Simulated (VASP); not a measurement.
# ZrSi15C15 (a cell with a defect) in VASP: a series of runs, part 2 of 3

VASP 6.6.1.

### Step 5. Single point, PBE

The input, INCAR:

```
PREC = Accurate
ENCUT = 520
EDIFF = 1E-6
ISMEAR = -1
SIGMA = 0.01
LREAL = Auto
LASPH = T
NELM = 120
ALGO = Normal
ISIF = 2
LWAVE = F
LCHARG = F
GGA = PE
NELECT = 130.0
NBANDS = 87
GGA_COMPAT = F
```

The input, KPOINTS:

```
Automatic mesh
0
Gamma
  1 1 1
```

The input, POSCAR:

```
ZrSi15C15
1.0
    6.1879230300      0.0000000600      0.0000000000
   -3.0939615600      5.3588985100      0.0000000000
    0.0000000000      0.0000000000     10.1287833600
Si Zr C
15 1 15
Direct
    0.3305503988      0.1662764082      0.9408100748
   -0.0081348457     -0.0032259062      0.6910115624
    0.0059459996      0.0063508902      0.1874054701
    0.3305680861      0.6657421541      0.9408177086
    0.1582482079      0.8298787961      0.4327393617
   -0.0080732769      0.4965276663      0.6909962962
    0.0059914632      0.5010646770      0.1874028478
    0.8311858560      0.1663276927      0.9383344996
    0.6739924868      0.3220087259      0.4278990979
    0.4985036590     -0.0000369656      0.6880601220
    0.4971418429     -0.0006988472      0.1850470665
    0.8371530390      0.6692898106      0.9440483906
    0.6738797316      0.8533523449      0.4279117878
    0.5041731414      0.5027690239      0.7212923222
    0.5017003289      0.5015693651      0.1845302276
    0.2111438778      0.3562630824      0.4604180286
    0.3300020495      0.1672902817      0.7439944995
    0.1774037559      0.3394059420      0.2431057308
   -0.0008412440      0.0014272539     -0.0018746321
    0.3300510925      0.6641259115      0.7440007356
    0.1655087416      0.8334879251      0.2459290349
   -0.0154516066      0.5060874558      0.4997881634
   -0.0008154044      0.4991909809     -0.0018727302
    0.8277996824      0.1646092873      0.7468170684
    0.6691250746      0.3333930802      0.2426308769
    0.4860186187     -0.0062009412      0.4996494039
    0.4960868611     -0.0012110262     -0.0056463507
    0.8366732973      0.6690024141      0.7541124695
    0.6690771223      0.8371578138      0.2426303307
   -0.0155635708     -0.0201148868      0.4997889029
    0.5019259392      0.5016864800     -0.0047849969
```

Potentials or basis: VASP PAW PBE potentials, release 64 (Si, Zr_sv, C).

Launch:

```console
> cat potpaw_PBE.64/Si/POTCAR potpaw_PBE.64/Zr_sv/POTCAR potpaw_PBE.64/C/POTCAR > POTCAR
> mpirun -np 1 vasp_gam > vasp.out
```

OUTCAR:

```text
PREC = Accurate
   ENCUT = 520
   EDIFF = 1E-6
   ISMEAR = -1
   LREAL = Auto
   LASPH = T
   NELM = 120
   ISIF = 2
   GGA = PE
   NELECT = 130.0

 ion  position               nearest neighbor table
   1  0.331  0.166  0.941-  27 1.87  19 1.87  31 1.88  17 1.99  14 2.86   3 3.04  11 3.05  15 3.05
                            12 3.06   8 3.09   4 3.09   4 3.10   8 3.10   2 3.11  12 3.12  10 3.12
   2  0.992  0.997  0.691-  24 1.87  28 1.87  17 1.89  30 1.94  16 3.04  14 3.05  10 3.06   8 3.07
                             6 3.09   6 3.10  12 3.11   1 3.11  10 3.13
   3  0.006  0.006  0.187-  18 1.87  21 1.88  29 1.89  19 1.92  13 3.02   1 3.04   5 3.05  12 3.06
                             7 3.06  11 3.06  15 3.07   8 3.10  15 3.12   7 3.13  11 3.13  16 3.35
   4  0.331  0.666  0.941-  27 1.87  23 1.87  31 1.88  20 1.99  14 2.86   7 3.04  11 3.05  15 3.05
                            12 3.06   8 3.09   1 3.09   1 3.10   8 3.10   6 3.11  12 3.12  10 3.12
   5  0.158  0.830  0.433-  22 1.86  30 1.86  26 1.88  21 1.89   3 3.05   7 3.05   9 3.07  13 3.07
                            11 3.10  16 3.12  16 3.12  13 3.12   9 3.12
   6  0.992  0.497  0.691-  24 1.87  28 1.87  20 1.89  22 1.94  16 3.04  14 3.05  10 3.06   8 3.07
                             2 3.09   2 3.10  12 3.11   4 3.11  10 3.13
   7  0.006  0.501  0.187-  18 1.87  21 1.88  25 1.89  23 1.92   9 3.02   4 3.04   5 3.05  12 3.06
                             3 3.06  11 3.06  15 3.07   8 3.10  15 3.12   3 3.13  11 3.13  16 3.35
   8  0.831  0.166  0.938-  27 1.88  23 1.88  19 1.88  24 1.94   2 3.07   6 3.07  11 3.07   1 3.09
                             4 3.09  12 3.09  12 3.09   7 3.10   3 3.10   4 3.10   1 3.10  10 3.10
   9  0.674  0.322  0.428-  22 1.83  25 1.88  26 1.91  13 2.90  16 2.99  11 3.01   7 3.02   5 3.07
                            15 3.10   5 3.12  16 3.24
  10  0.499  1.000  0.688-  24 1.86  17 1.89  20 1.89  26 1.91   2 3.06   6 3.06   8 3.10  14 3.11
                            14 3.11   4 3.12   1 3.12   6 3.13   2 3.13
  11  0.497  0.999  0.185-  21 1.88  29 1.88  25 1.88  27 1.93   9 3.01  13 3.01   4 3.05   1 3.05
                             7 3.06   3 3.06   8 3.07  15 3.09  15 3.09   5 3.10   3 3.13   7 3.13
  12  0.837  0.669  0.944-  23 1.86  19 1.86  31 1.87  28 1.92  14 2.88  15 3.03   7 3.06   3 3.06
                             4 3.06   1 3.06   8 3.09   8 3.09   2 3.11   6 3.11   1 3.12   4 3.12
  13  0.674  0.853  0.428-  30 1.83  29 1.88  26 1.91   9 2.90  16 2.99  11 3.01   3 3.02   5 3.07
                            15 3.10   5 3.12  16 3.24
  14  0.504  0.503  0.721-  28 1.81  17 1.81  20 1.81   1 2.86   4 2.86  12 2.88   2 3.05   6 3.05
                            16 3.07  10 3.11  10 3.11
  15  0.502  0.502  0.185-  18 1.84  29 1.89  25 1.89  31 1.92  12 3.03   4 3.05   1 3.05   7 3.07
                             3 3.07  11 3.09  11 3.09  13 3.10   9 3.10   3 3.12   7 3.12  16 3.20
  16  0.211  0.356  0.460-  30 2.07  22 2.07  18 2.21  13 2.99   9 2.99   6 3.04   2 3.04  14 3.07
                             5 3.12   5 3.12  15 3.20   9 3.24  13 3.24   3 3.35   7 3.35
  17  0.330  0.167  0.744-  14 1.81  10 1.89   2 1.89   1 1.99
  18  0.177  0.339  0.243-  15 1.84   3 1.87   7 1.87  16 2.21
  19  0.999  0.001  0.998-  12 1.86   1 1.87   8 1.88   3 1.92
  20  0.330  0.664  0.744-  14 1.81  10 1.89   6 1.89   4 1.99
  21  0.166  0.833  0.246-   3 1.88   7 1.88  11 1.88   5 1.89
  22  0.985  0.506  0.500-   9 1.83   5 1.86   6 1.94  16 2.07
  23  0.999  0.499  0.998-  12 1.86   4 1.87   8 1.88   7 1.92
  24  0.828  0.165  0.747-  10 1.86   2 1.87   6 1.87   8 1.94
  25  0.669  0.333  0.243-   9 1.88  11 1.88   7 1.89  15 1.89
  26  0.486  0.994  0.500-   5 1.88   9 1.91  13 1.91  10 1.91
  27  0.496  0.999  0.994-   1 1.87   4 1.87   8 1.88  11 1.93
  28  0.837  0.669  0.754-  14 1.81   6 1.87   2 1.87  12 1.92
  29  0.669  0.837  0.243-  13 1.88  11 1.88   3 1.89  15 1.89
  30  0.984  0.980  0.500-  13 1.83   5 1.86   2 1.94  16 2.07
  31  0.502  0.502  0.995-  12 1.87   4 1.88   1 1.88  15 1.92

  LATTYP: Found a hexagonal cell.
 ALAT       =     6.1879230300
 C/A-ratio  =     1.6368631786

  Lattice vectors:

 A1 = (   6.1879230300,   0.0000000600,   0.0000000000)
 A2 = (  -3.0939615600,   5.3588985100,   0.0000000000)
 A3 = (   0.0000000000,   0.0000000000,  10.1287833600)

[... 154 lines left out ...]
   ISPIN  =      1    spin polarized calculation?
   LNONCOLLINEAR =      F non collinear calculations
   LSORBIT =      F    spin-orbit coupling
   LASPH  =      T    aspherical Exc in radial PAW
   ENCUT  =  520.0 eV  38.22 Ry    6.18 a.u.  11.51 11.51 18.83*2*pi/ulx,y,z
   NELM   =    120;   NELMIN=  2; NELMDL= -5     # of ELM steps
   EDIFF  = 0.1E-05   stopping-criterion for ELM
   LREAL  =      T    real-space projection
   EDIFFG = 0.1E-04   stopping-criterion for IOM
   NSW    =      0    number of steps for IOM
   IBRION =     -1    ionic relax: 0-MD 1-quasi-New 2-CG
   NFREE  =      0    steps in history (QN), initial steepest desc. (CG)
   ISIF   =      2    stress and relaxation
   ISYM   =      2    0-nonsym 1-usesym 2-fastsym
   POTIM  = 0.5000    time-step for ionic-motion
   TEBEG  =    0.0;   TEEND  =   0.0 temperature during run
   PSTRESS=    0.0 pullay stress
   NELECT =     130.0000    total number of electrons
   NUPDOWN=      -1.0000    fix difference up-down
   EMIN   =  10.00;   EMAX   =-10.00  energy-range for DOS
   EFERMI =   0.00;   METHOD = LEGACY
   ISMEAR =    -1;   SIGMA  =   0.01  broadening in eV -4-tet -1-fermi 0-gaus
   EFERMI_NEDOS =   21; number of points for ismear=-14 and -15
   IALGO  =     38    algorithm
   IMIX   =      4    mixing-type and parameters
     AMIX     =   0.40;   BMIX     =  1.00
     AMIX_MAG =   1.60;   BMIX_MAG =  1.00
  volume/ion in A,a.u.               =      10.83        73.12
  Fermi-wavevector in a.u.,A,eV,Ry     =   1.193063  2.254562 19.366523  1.423399
  Thomas-Fermi vector in A             =   2.329086
   LORBIT       =      0    0 simple, 1 ext, 2 COOP (PROOUT), +10 PAW based schemes
   GGA     = PE    functional components
   LHFCALC =     F    Hartree Fock is set to
   AEXX    =    0.0000 exact exchange contribution
   IVDW    =     0    specifies the selected vdW correction
   LEPSILON=     F    determine dielectric tensor
   LRPA    =     F    only Hartree local field effects (RPA)
 non-spin polarized calculation
  energy-cutoff  :      520.00
  volume of cell :      335.88
 maximum number of plane-waves:      4519
 NGX is ok and might be reduce to    48
   NGX = 23   NGY = 23   NGZ = 37

 number of electron     130.0000001 magnetization

 Free energy of the ion-electron system (eV)
  ---------------------------------------------------
  ext. energy  EPLUGINS =         0.00000000
  ---------------------------------------------------
  free energy    TOTEN  =      -233.96611340 eV

  energy without entropy =     -233.96611340  energy(sigma->0) =     -233.96611340

 E-fermi :   8.3913     XC(G=0): -11.1693

 val. band max:        8.1103098072   @ k =   0.0000   0.0000   0.0000
 cond. band min:       9.7228706602   @ k =   0.0000   0.0000   0.0000
 fundamental gap:      1.6125608529
 Fermi energy:         8.3912811850

 k-point     1 :       0.0000    0.0000    0.0000
  band No.  band energies     occupation
      1     -39.8593      2.00000
      2     -18.0853      2.00000
      3     -18.0746      2.00000
      4     -18.0222      2.00000
      5      -7.0307      2.00000
      6      -5.9338      2.00000
[... 69 lines left out ...]
     76      12.2719      0.00000
     77      12.3789      0.00000
 [bands above 77 left out]

------------------------ aborting loop because EDIFF is reached ----------------------------------------

  FORCE on cell =-STRESS in cart. coord.  units (eV):
  Direction    XX          YY          ZZ          XY          YZ          ZX
  --------------------------------------------------------------------------------------
  -------------------------------------------------------------------------------------
  Total        3.7999363     -0.9767019    -31.4491178      4.1469704     -0.7819278     -1.3637910
  in kB       18.1263008     -4.6590234   -150.0172947     19.7817085     -3.7299198     -6.5054998
  external PRESSURE =     -45.5166724 kB  Pullay stress =       0.0000000 kB

 VOLUME and BASIS-vectors are now :
 -----------------------------------------------------------------------------
  energy-cutoff  :      520.00
  volume of cell :      335.88
      direct lattice vectors                 reciprocal lattice vectors
     6.187923030  0.000000060  0.000000000     0.161605112  0.093302757  0.000000000
    -3.093961560  5.358898510  0.000000000    -0.000000002  0.186605511  0.000000000
     0.000000000  0.000000000 10.128783360     0.000000000  0.000000000  0.098728541

 POSITION                                       TOTAL-FORCE (eV/Angst)
 -----------------------------------------------------------------------------------
      1.53097      0.89106      9.52926         0.002657      0.006465      0.005500
      3.05360      5.34161      6.99911         0.003585      0.005700     -0.002109
      0.01714      0.03403      1.89819         0.002246      0.001666      0.005064
     -0.01425      3.56764      9.52934         0.008310      0.000048      0.004155
     -1.58839      4.44724      4.38312         0.004111      0.002228      0.007388
      4.60173      2.66084      6.99895         0.006180     -0.002037      0.000366
[... 23 lines left out ...]
      3.05989      5.25110      5.06225        -0.008176     -0.040701      0.008181
      1.55368      2.68849     10.08032         0.000760     -0.001162      0.010683
 -----------------------------------------------------------------------------------
    total drift:                               -0.013593     -0.020806      0.023484

  FREE ENERGIE OF THE ION-ELECTRON SYSTEM (eV)
  ---------------------------------------------------
  free  energy   TOTEN  =      -233.9661133982 eV

  energy  without entropy=     -233.9661133982  energy(sigma->0) =     -233.96611340
```

It took 2.5 min on 1 thread of Intel Xeon 8259CL, shared host; peak memory 0.41 GiB.

What came out:

```
Free energy   : -233.9661 eV
Largest force : 0.042 eV/Å
```

Forces in eV/Å, atoms in the order of the input:
```
Si   0.003  0.006  0.005
Si   0.004  0.006 -0.002
Si   0.002  0.002  0.005
Si   0.008  0.000  0.004
Si   0.004  0.002  0.007
Si   0.006 -0.002  0.000
Si   0.000  0.000  0.006
Si   0.000 -0.001  0.002
Si   0.011 -0.006  0.003
Si   0.003  0.000  0.002
Si  -0.001  0.000  0.008
Si  -0.005 -0.002  0.005
Si  -0.001  0.015  0.002
Si  -0.005 -0.001  0.004
Si   0.000  0.000 -0.004
Zr   0.030  0.017 -0.002
C   -0.002 -0.007  0.001
C   -0.006 -0.005 -0.013
C    0.009 -0.004 -0.005
C   -0.008  0.010  0.001
C    0.004 -0.001  0.008
C   -0.037  0.009  0.005
C    0.003  0.009  0.003
C    0.009  0.000  0.006
C   -0.006  0.003 -0.025
C   -0.010 -0.007  0.000
C    0.000 -0.002 -0.003
C   -0.005  0.000 -0.020
C   -0.001  0.000 -0.023
C   -0.008 -0.041  0.008
C    0.001 -0.001  0.011
```

Caveat: the k points lie up to 1.17 Å⁻¹ apart; the cell carries a net charge on a neutralising background, which shifts energy and pressure; the cell is charged against a uniform background, so pressure and absolute levels hang on convention.

(Continued in part 3 of 3.)
